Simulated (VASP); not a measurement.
# Mg3Sb2 (P-3m1) in VASP: notebook

The runs below take Mg3Sb2 through single point, with PBEsol, PBE.

Program: VASP 6.6.1. These are calculated values, not measurements. Logs are shortened: lines on timing, memory, paths and dates and some standing lists are left out, and cuts for length are marked.

## 1. The cell of the first run

Symmetry: P-3m1, No. 164, trigonal system. The conventional cell has a = 4.642 Å, b = 4.642 Å, c = 7.339 Å, α = 90.00°, β = 90.00°, γ = 120.00°. Within 3.8 Å of Sb (site symmetry 3m) lie 7 Mg at 2.86 to 3.19 Å. Within 4.2 Å of Mg (site symmetry -3m) lie 6 Sb at 3.19 Å and 6 Mg at 3.82 Å. Mg (site symmetry 3m) has 4 Sb at 2.86 to 2.90 Å and 3 Mg at 3.29 Å within 3.8 Å.

## 2. Single point, PBEsol (volume scaled by 1.04)

File INCAR:

```
SYSTEM = Mg3Sb2
PREC = Accurate ; ENCUT = 600
EDIFF = 1E-6 ; ISMEAR = -1
SIGMA = 0.05 ; LREAL = .False.
LASPH = .True. ; NELM = 120
ALGO = Normal ; ISIF = 2
LWAVE = .False. ; LCHARG = .False.
GGA = PS ; NBANDS = 16
GGA_COMPAT = .False.
```

File KPOINTS:

```
regular mesh
0
Gamma
  7 7 4
  0 0 0
```

File POSCAR:

```
Mg3Sb2
1.0
    4.6422963883      0.0000000000      0.0000000000
   -2.3211481942      4.0203466041      0.0000000000
    0.0000000000      0.0000000000      7.3393267213
Sb Mg
2 3
Direct
    0.6666666667      0.3333333333      0.7650000000
    0.3333333333      0.6666666667      0.2350000000
    0.0000000000      0.0000000000      0.0000000000
    0.6666666667      0.3333333333      0.3700000000
    0.3333333333      0.6666666667      0.6300000000
```

Potentials or basis: VASP PAW PBE potentials, release 64 (Sb, Mg).

Run with:

```bash
$ cat potpaw_PBE.64/Sb/POTCAR potpaw_PBE.64/Mg/POTCAR > POTCAR
$ mpirun -np 1 vasp_std > vasp.out
```

OUTCAR:

```text
SYSTEM = Mg3Sb2
   PREC = Accurate
   ENCUT = 600
   EDIFF = 1E-6
   ISMEAR = -1
   LREAL = .False.
   LASPH = .True.
   NELM = 120
   ISIF = 2
   GGA = PS

 ion  position               nearest neighbor table
   1  0.667  0.333  0.765-   5 2.86   5 2.86   5 2.86   4 2.90   3 3.19   3 3.19   3 3.19
   2  0.333  0.667  0.235-   4 2.86   4 2.86   4 2.86   5 2.90   3 3.19   3 3.19   3 3.19
   3  0.000  0.000  0.000-   1 3.19   2 3.19   2 3.19   1 3.19   1 3.19   2 3.19
   4  0.667  0.333  0.370-   2 2.86   2 2.86   2 2.86   1 2.90   5 3.29   5 3.29   5 3.29
   5  0.333  0.667  0.630-   1 2.86   1 2.86   1 2.86   2 2.90   4 3.29   4 3.29   4 3.29

  LATTYP: Found a hexagonal cell.
 ALAT       =     4.6422963883
 C/A-ratio  =     1.5809690092

  Lattice vectors:

 A1 = (   4.6422963883,   0.0000000000,   0.0000000000)
 A2 = (  -2.3211481942,   4.0203466041,   0.0000000000)
 A3 = (   0.0000000000,   0.0000000000,   7.3393267213)

Analysis of symmetry for initial positions (statically):
=====================================================================
 Subroutine PRICEL returns:
 Original cell was already a primitive cell.

 Routine SETGRP: Setting up the symmetry group for a
 hexagonal supercell.

 Subroutine GETGRP returns: Found 12 space group operations
 (whereof 12 operations were pure point group operations)
 out of a pool of 24 trial point group operations.

The static configuration has the point symmetry D_3d.

Analysis of symmetry for dynamics (positions and initial velocities):
=====================================================================
 Subroutine PRICEL returns:
 Original cell was already a primitive cell.

 Routine SETGRP: Setting up the symmetry group for a
 hexagonal supercell.

 Subroutine GETGRP returns: Found 12 space group operations
 (whereof 12 operations were pure point group operations)
 out of a pool of 24 trial point group operations.

The dynamic configuration has the point symmetry D_3d.

 Subroutine INISYM returns: Found 12 space group operations
 (whereof 12 operations are pure point group operations),
 and found     1 'primitive' translations

----------------------------------------------------------------------------------------

                                     Primitive cell

  volume of cell :     136.9786

  direct lattice vectors                    reciprocal lattice vectors
     4.642296388  0.000000000  0.000000000     0.215410632  0.124367387  0.000000000
    -2.321148194  4.020346604  0.000000000     0.000000000  0.248734773  0.000000000
     0.000000000  0.000000000  7.339326721     0.000000000  0.000000000  0.136252280

  length of vectors
     4.642296388  4.642296388  7.339326721     0.248734773  0.248734773  0.136252280

  position of ions in fractional coordinates (direct lattice)
     0.666666667  0.333333333  0.765000000
     0.333333333  0.666666667  0.235000000
     0.000000000  0.000000000  0.000000000
     0.666666667  0.333333333  0.370000000
     0.333333333  0.666666667  0.630000000

  ion indices of the primitive-cell ions
   primitive index   ion index
                 1           1
                 2           2
                 3           3
                 4           4
                 5           5

----------------------------------------------------------------------------------------

 KPOINTS: regular mesh

Automatic generation of k-mesh.
 Grid dimensions read from file:
 generate k-points for:    7    7    4

 Generating k-lattice:

  Cartesian coordinates                     Fractional coordinates (reciprocal lattice)
     0.030772947  0.017766770  0.000000000     0.142857143 -0.000000000  0.000000000
     0.000000000  0.035533539  0.000000000     0.000000000  0.142857143  0.000000000
     0.000000000  0.000000000  0.034063070     0.000000000  0.000000000  0.250000000

  Length of vectors
     0.035533539  0.035533539  0.034063070

  Shift w.r.t. Gamma in fractional coordinates (k-lattice)
     0.000000000  0.000000000  0.000000000

 Subroutine IBZKPT returns following result:
 ===========================================

 Found     28 irreducible k-points:

 Following reciprocal coordinates:
            Coordinates               Weight
  0.000000  0.000000  0.000000      1.000000
  0.142857 -0.000000  0.000000      6.000000
  0.285714  0.000000  0.000000      6.000000
  0.428571 -0.000000  0.000000      6.000000
  0.142857  0.142857  0.000000      6.000000
  0.285714  0.142857  0.000000     12.000000
[... 16 lines left out ...]
  0.285714  0.000000  0.500000      6.000000
  0.428571 -0.000000  0.500000      6.000000
 [... further k-points ...]
   k-points           NKPTS =     28   k-points in BZ     NKDIM =     28   number of bands    NBANDS=     16
   number of dos      NEDOS =    301   number of ions     NIONS =      5
   total plane-waves  NPLWV =  96000
   dimension x,y,z NGX =    40 NGY =   40 NGZ =   60
   dimension x,y,z NGXF=    80 NGYF=   80 NGZF=  120
   ions per type =               2   3
   NGX,Y,Z   is equivalent  to a cutoff of  14.32, 14.32, 13.59 a.u.
   NGXF,Y,Z  is equivalent  to a cutoff of  28.65, 28.65, 27.18 a.u.
 SYSTEM =  Mg3Sb2
   PREC   = accura    normal or accurate (medium, high low for compatibility)
   ISTART =      0    job   : 0-new  1-cont  2-samecut
   ICHARG =      2    charge: 1-file 2-atom 10-const
   ISPIN  =      1    spin polarized calculation?
   LNONCOLLINEAR =      F non collinear calculations
   LSORBIT =      F    spin-orbit coupling
   LASPH  =      T    aspherical Exc in radial PAW
   ENCUT  =  600.0 eV  44.10 Ry    6.64 a.u.   9.27  9.27 14.66*2*pi/ulx,y,z
   NELM   =    120;   NELMIN=  2; NELMDL= -5     # of ELM steps
   EDIFF  = 0.1E-05   stopping-criterion for ELM
   LREAL  =      F    real-space projection
   EDIFFG = 0.1E-04   stopping-criterion for IOM
   NSW    =      0    number of steps for IOM
   IBRION =     -1    ionic relax: 0-MD 1-quasi-New 2-CG
   NFREE  =      0    steps in history (QN), initial steepest desc. (CG)
   ISIF   =      2    stress and relaxation
   ISYM   =      2    0-nonsym 1-usesym 2-fastsym
   POTIM  = 0.5000    time-step for ionic-motion
   TEBEG  =    0.0;   TEEND  =   0.0 temperature during run
   PSTRESS=    0.0 pullay stress
   NELECT =      16.0000    total number of electrons
   NUPDOWN=      -1.0000    fix difference up-down
   EMIN   =  10.00;   EMAX   =-10.00  energy-range for DOS
   EFERMI =   0.00;   METHOD = LEGACY
   ISMEAR =    -1;   SIGMA  =   0.05  broadening in eV -4-tet -1-fermi 0-gaus
   EFERMI_NEDOS =   21; number of points for ismear=-14 and -15
   IALGO  =     38    algorithm
   IMIX   =      4    mixing-type and parameters
     AMIX     =   0.40;   BMIX     =  1.00
     AMIX_MAG =   1.60;   BMIX_MAG =  1.00
  volume/ion in A,a.u.               =      27.40       184.88
  Fermi-wavevector in a.u.,A,eV,Ry     =   0.800259  1.512270  8.713370  0.640415
  Thomas-Fermi vector in A             =   1.907520
   LORBIT       =      0    0 simple, 1 ext, 2 COOP (PROOUT), +10 PAW based schemes
   GGA     = PS    functional components
   LHFCALC =     F    Hartree Fock is set to
   AEXX    =    0.0000 exact exchange contribution
   IVDW    =     0    specifies the selected vdW correction
   LEPSILON=     F    determine dielectric tensor
   LRPA    =     F    only Hartree local field effects (RPA)
 non-spin polarized calculation
  energy-cutoff  :      600.00
  volume of cell :      136.98
 maximum number of plane-waves:      4637
 NGX is ok and might be reduce to    40
   NGX = 19   NGY = 19   NGZ = 29

 number of electron      16.0000000 magnetization

 Free energy of the ion-electron system (eV)
  ---------------------------------------------------
  ext. energy  EPLUGINS =         0.00000000
  ---------------------------------------------------
  free energy    TOTEN  =       -16.07357883 eV

  energy without entropy =      -16.07291447  energy(sigma->0) =      -16.07324665

 E-fermi :   4.0331     XC(G=0):  -8.7196

 val. band max:        3.9295342858   @ k =   0.0000   0.0000   0.0000
 cond. band min:       4.2241995688   @ k =   0.0000   0.4286   0.2500
 fundamental gap:      0.2946652831
 Fermi energy:         4.0330938168

 k-point     1 :       0.0000    0.0000    0.0000
  band No.  band energies     occupation
      1      -6.0994      2.00000
      2      -4.9698      2.00000
      3      -0.7418      2.00000
      4       2.9426      2.00000
      5       2.9426      2.00000
      6       3.6294      1.99938
[... 8 lines left out ...]
     15       8.0349      0.00000
     16       8.8449      0.00000

 k-point     2 :       0.1429   -0.0000    0.0000
  band No.  band energies     occupation
      1      -5.9697      2.00000
      2      -4.8966      2.00000
      3      -0.5721      2.00000
      4       1.8569      2.00000
      5       2.5497      2.00000
      6       2.6127      2.00000
[... 8 lines left out ...]
     15       8.0329      0.00000
     16       8.4232      0.00000

 k-point     3 :       0.2857    0.0000    0.0000
  band No.  band energies     occupation
      1      -5.6162      2.00000
      2      -4.7426      2.00000
      3      -0.0939      2.00000
      4       0.4799      2.00000
      5       1.2881      2.00000
      6       2.1319      2.00000
[... 8 lines left out ...]
     15       8.8172      0.00000
     16       8.9375      0.00000

 k-point     4 :       0.4286   -0.0000    0.0000
  band No.  band energies     occupation
      1      -5.1934      2.00000
      2      -4.6947      2.00000
      3      -0.3802      2.00000
      4       0.4579      2.00000
      5       0.6975      2.00000
      6       1.8486      2.00000
[... 8 lines left out ...]
     15       9.8383      0.00000
     16      10.2804      0.00000
[... 324 lines left out ...]
 k-point    22 :       0.1429   -0.0000    0.5000
  band No.  band energies     occupation
      1      -5.5261      2.00000
      2      -5.5180      2.00000
      3       0.9037      2.00000
      4       0.9473      2.00000
      5       2.5311      2.00000
      6       2.5898      2.00000
[... 8 lines left out ...]
     15       8.4235      0.00000
     16       8.6993      0.00000

 k-point    23 :       0.2857    0.0000    0.5000
  band No.  band energies     occupation
      1      -5.2375      2.00000
      2      -5.2281      2.00000
      3       0.1619      2.00000
      4       0.3940      2.00000
      5       2.0376      2.00000
      6       2.3713      2.00000
[... 8 lines left out ...]
     15       9.1418      0.00000
     16       9.1692      0.00000

 k-point    24 :       0.4286   -0.0000    0.5000
  band No.  band energies     occupation
      1      -4.9604      2.00000
      2      -4.9319      2.00000
      3      -0.5815      2.00000
      4      -0.3241      2.00000
      5       2.2767      2.00000
      6       2.3559      2.00000
[... 8 lines left out ...]
     15       9.6086      0.00000
     16       9.7494      0.00000

 [... further k-points ...]
[... 5 lines left out ...]
  --------------------------------------------------------------------------------------
  -------------------------------------------------------------------------------------
  Total       -1.9041989     -1.9041989     -1.3424400      0.0000000     -0.0000000     -0.0000000
  in kB      -22.2725687    -22.2725687    -15.7019247      0.0000000     -0.0000000     -0.0000000
  external PRESSURE =     -20.0823541 kB  Pullay stress =       0.0000000 kB

 VOLUME and BASIS-vectors are now :
 -----------------------------------------------------------------------------
  energy-cutoff  :      600.00
  volume of cell :      136.98
      direct lattice vectors                 reciprocal lattice vectors
     4.642296388  0.000000000  0.000000000     0.215410632  0.124367387  0.000000000
    -2.321148194  4.020346604  0.000000000     0.000000000  0.248734773  0.000000000
     0.000000000  0.000000000  7.339326721     0.000000000  0.000000000  0.136252280

 POSITION                                       TOTAL-FORCE (eV/Angst)
 -----------------------------------------------------------------------------------
      2.32115      1.34012      5.61458        -0.000000     -0.000000      0.343857
     -0.00000      2.68023      1.72474        -0.000000      0.000000     -0.343857
      0.00000      0.00000      0.00000         0.000000      0.000000      0.000000
      2.32115      1.34012      2.71555         0.000000      0.000000     -0.144190
     -0.00000      2.68023      4.62378         0.000000     -0.000000      0.144190
 -----------------------------------------------------------------------------------
    total drift:                                0.000000     -0.000000     -0.000000

  FREE ENERGIE OF THE ION-ELECTRON SYSTEM (eV)
  ---------------------------------------------------
  free  energy   TOTEN  =       -16.0735788344 eV

  energy  without entropy=      -16.0729144652  energy(sigma->0) =      -16.07324665
```

Run time: 65 s. Hardware: 1 thread of Intel Xeon Platinum 8175M at 2.50GHz (Skylake/Cascade Lake), shared host; peak memory 0.32 GiB.

What came out:

```yaml
Free_energy: -16.0736 eV
Pressure: -2.0 GPa
Largest_force: 0.344 eV/Å
Band_gap_on_the_k_mesh: 0.29 eV, indirect (least direct gap 0.91 eV)
```

Forces in eV/Å, atoms in the order of the input:
```
Sb   0.000  0.000  0.344
Sb   0.000  0.000 -0.344
Mg   0.000  0.000  0.000
Mg   0.000  0.000 -0.144
Mg   0.000  0.000  0.144
```

Caveat: the PAW data sets were made with another functional, which shifts forces and pressure a little; spin-orbit coupling is left out, which moves the levels of the heavy elements. A k mesh can miss the band edges.

## 3. Single point, PBEsol (volume scaled by 1.06)

File INCAR:

```
ALGO = Normal ; EDIFF = 1E-6
ENCUT = 600 ; GGA = PS
GGA_COMPAT = F ; ISIF = 2
ISMEAR = -1 ; LASPH = T
LCHARG = T ; LELF = T
LREAL = F ; LVHAR = T
LWAVE = F ; NBANDS = 16
NELM = 120 ; PREC = Accurate
SIGMA = 0.05
```

File KPOINTS:

```
k-points
0
Gamma
  7 7 4
```

Changes to POSCAR since step 2:

```diff
@@ -2,5 +2,5 @@
 1.0
-    4.6422963883      0.0000000000      0.0000000000
-   -2.3211481942      4.0203466041      0.0000000000
-    0.0000000000      0.0000000000      7.3393267213
+    4.6718659523      0.0000000000      0.0000000000
+   -2.3359329762      4.0459545978      0.0000000000
+    0.0000000000      0.0000000000      7.3860752856
 Sb Mg
```

Potentials or basis: VASP PAW PBE potentials, release 64 (Sb, Mg).

Run with:

```bash
$ cat potpaw_PBE.64/Sb/POTCAR potpaw_PBE.64/Mg/POTCAR > POTCAR
$ mpirun -np 1 vasp_std > vasp.out
```

OUTCAR:

```text
EDIFF = 1E-6
   ENCUT = 600
   GGA = PS
   ISIF = 2
   ISMEAR = -1
   LASPH = T
   LREAL = F
   NELM = 120
   PREC = Accurate

 ion  position               nearest neighbor table
   1  0.667  0.333  0.765-   5 2.88   5 2.88   5 2.88   4 2.92   3 3.21   3 3.21   3 3.21
   2  0.333  0.667  0.235-   4 2.88   4 2.88   4 2.88   5 2.92   3 3.21   3 3.21   3 3.21
   3  0.000  0.000  0.000-   1 3.21   2 3.21   1 3.21   2 3.21   1 3.21   2 3.21
   4  0.667  0.333  0.370-   2 2.88   2 2.88   2 2.88   1 2.92   5 3.31   5 3.31   5 3.31
[... 661 lines left out ...]
  --------------------------------------------------------------------------------------
  -------------------------------------------------------------------------------------
  Total       -2.5457736     -2.5457736     -1.9801646      0.0000000      0.0000000      0.0000000
  in kB      -29.2149572    -29.2149572    -22.7241042      0.0000000      0.0000000      0.0000000
  external PRESSURE =     -27.0513395 kB  Pullay stress =       0.0000000 kB

 VOLUME and BASIS-vectors are now :
 -----------------------------------------------------------------------------
  energy-cutoff  :      600.00
  volume of cell :      139.61
      direct lattice vectors                 reciprocal lattice vectors
     4.671865952  0.000000000  0.000000000     0.214047237  0.123580230  0.000000000
    -2.335932976  4.045954598  0.000000000     0.000000000  0.247160460  0.000000000
     0.000000000  0.000000000  7.386075286     0.000000000  0.000000000  0.135389901

 POSITION                                       TOTAL-FORCE (eV/Angst)
 -----------------------------------------------------------------------------------
      2.33593      1.34865      5.65035        -0.000000      0.000000      0.285032
     -0.00000      2.69730      1.73573         0.000000     -0.000000     -0.285032
      0.00000      0.00000      0.00000         0.000000      0.000000      0.000000
      2.33593      1.34865      2.73285         0.000000      0.000000     -0.136356
     -0.00000      2.69730      4.65323         0.000000     -0.000000      0.136356
 -----------------------------------------------------------------------------------
    total drift:                                0.000000     -0.000000     -0.000000

  FREE ENERGIE OF THE ION-ELECTRON SYSTEM (eV)
  ---------------------------------------------------
  free  energy   TOTEN  =       -16.0347485850 eV

  energy  without entropy=      -16.0339591389  energy(sigma->0) =      -16.03435386
```

OSZICAR:

```text
N       E                     dE             d eps       ncg     rms          rms(c)
DAV:   1     0.441120159894E+02    0.44112E+02   -0.54112E+03   896   0.838E+02
DAV:   2    -0.130717685088E+02   -0.57184E+02   -0.51720E+02  1160   0.117E+02
DAV:   3    -0.166945359641E+02   -0.36228E+01   -0.35853E+01  1272   0.299E+01
DAV:   4    -0.167404502252E+02   -0.45914E-01   -0.45909E-01  1016   0.391E+00
DAV:   5    -0.167412832580E+02   -0.83303E-03   -0.83303E-03  1256   0.597E-01    0.418E+00
DAV:   6    -0.161637518266E+02    0.57753E+00   -0.57401E-01  1072   0.298E+00    0.241E+00
DAV:   7    -0.160393824748E+02    0.12437E+00   -0.38621E-01  1184   0.247E+00    0.994E-01
DAV:   8    -0.160350298148E+02    0.43527E-02   -0.27561E-02  1000   0.805E-01    0.101E-01
DAV:   9    -0.160347193036E+02    0.31051E-03   -0.10164E-03  1192   0.174E-01    0.586E-02
DAV:  10    -0.160347567403E+02   -0.37437E-04   -0.12611E-04  1120   0.527E-02    0.273E-02
DAV:  11    -0.160347492790E+02    0.74613E-05   -0.55418E-05  1128   0.297E-02    0.510E-03
DAV:  12    -0.160347485850E+02    0.69402E-06   -0.54962E-06  1024   0.114E-02
   1 F= -.16034749E+02 E0= -.16034354E+02  d E =-.789446E-03
```

It took 70 s on 1 thread of Intel Xeon Platinum 8175M at 2.50GHz (Skylake/Cascade Lake), shared host; peak memory 0.32 GiB.

What came out:

```yaml
Free_energy: -16.0347 eV
Pressure: -2.7 GPa
Largest_force: 0.285 eV/Å
Band_gap_on_the_k_mesh: 0.27 eV, indirect (least direct gap 0.81 eV)
```

Forces on the atoms (eV/Å):
```
Sb   0.000  0.000  0.285
Sb   0.000  0.000 -0.285
Mg   0.000  0.000  0.000
Mg   0.000  0.000 -0.136
Mg   0.000  0.000  0.136
```

Levels at points of the mesh, in eV from the valence-band top:
```tsv
k point	band 4	band 5	band 6	band 7	band 8	band 9	band 10	band 11	band 12	band 13
(0.00, 0.00, 0.00)	-0.97	-0.97	-0.29	-0.29	0.00	0.81	1.18	3.09	3.09	4.02
(0.00, 0.00, 0.50)	-2.83	-0.72	-0.72	-0.55	-0.55	1.71	1.73	2.79	2.79	3.56
```

Caveat: the PAW data sets were made with another functional, which shifts forces and pressure a little; spin-orbit coupling is left out, which moves the levels of the heavy elements. A k mesh can miss the band edges.

(Part 1 of 2 ends here.)
